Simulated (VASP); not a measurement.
Write the native input for VASP 6.6.1 that does the following.

- Task: single point
- Functional: PBE
- Potentials or basis: VASP PAW PBE potentials, release 64 (Mo_sv)
- Cutoff: 400 eV
- k mesh: 12 × 12 × 1
- Occupations: methfessel-paxton, width 0.1 eV
- Spin: no spin polarisation
- Dipole correction: yes
- Further INCAR settings: ALGO = Normal; EDIFF = 1e-06; NBANDS = 28; NELMDL = -8

The structure of Mo lies in POSCAR:

```
Mo
1.0
    3.0636050812      0.0000000000      0.0000000000
    0.0000000000      3.0636050812      0.0000000000
    0.0000000000      0.0000000000     21.8549611270
Mo
3
Direct
    0.5000000000      0.5000000000      0.5662016833
    0.0000000000      0.0000000000      0.6382121004
    0.5000000000      0.5000000000      0.7068844660
```

The input as run:

INCAR

```
SYSTEM = Mo
PREC     = Accurate       ! precision mode
ENCUT    = 400            ! plane-wave cutoff, eV
EDIFF    = 1E-6           ! SCF threshold, eV
ISMEAR   = 1              ! smearing method
SIGMA    = 0.1            ! smearing width, eV
LREAL    = .FALSE.        ! projectors in reciprocal space
LASPH    = .TRUE.         ! aspherical terms in the spheres
NELM     = 120            ! most SCF steps
ALGO     = Normal         ! electronic algorithm
ISIF     = 2              ! what is computed and relaxed
LWAVE    = .FALSE.        ! write WAVECAR
LCHARG   = .FALSE.        ! write CHGCAR
LDIPOL   = .TRUE.       
IDIPOL   = 3            
DIPOL    = 0.5 0.5 0.637
GGA      = PE             ! functional
NBANDS   = 28             ! bands
GGA_COMPAT= .FALSE.      
NELMDL   = -8
```

KPOINTS

```
regular mesh
0
G
  12 12 1
  0 0 0
```

Potentials or basis: VASP PAW PBE potentials, release 64 (Mo_sv).

The run is started by

```sh
$ cat potpaw_PBE.64/Mo_sv/POTCAR > POTCAR
$ mpirun -np 1 vasp_std > vasp.out
```

It gave:

```
Largest force          : 0.352 eV/Å
Band gap on the k mesh : zero (bands 21 and 22 overlap by 1.50 eV)
```

It took 2.8 min on 1 thread of Intel Xeon 8481C (shared host), peak memory 0.27 GiB.
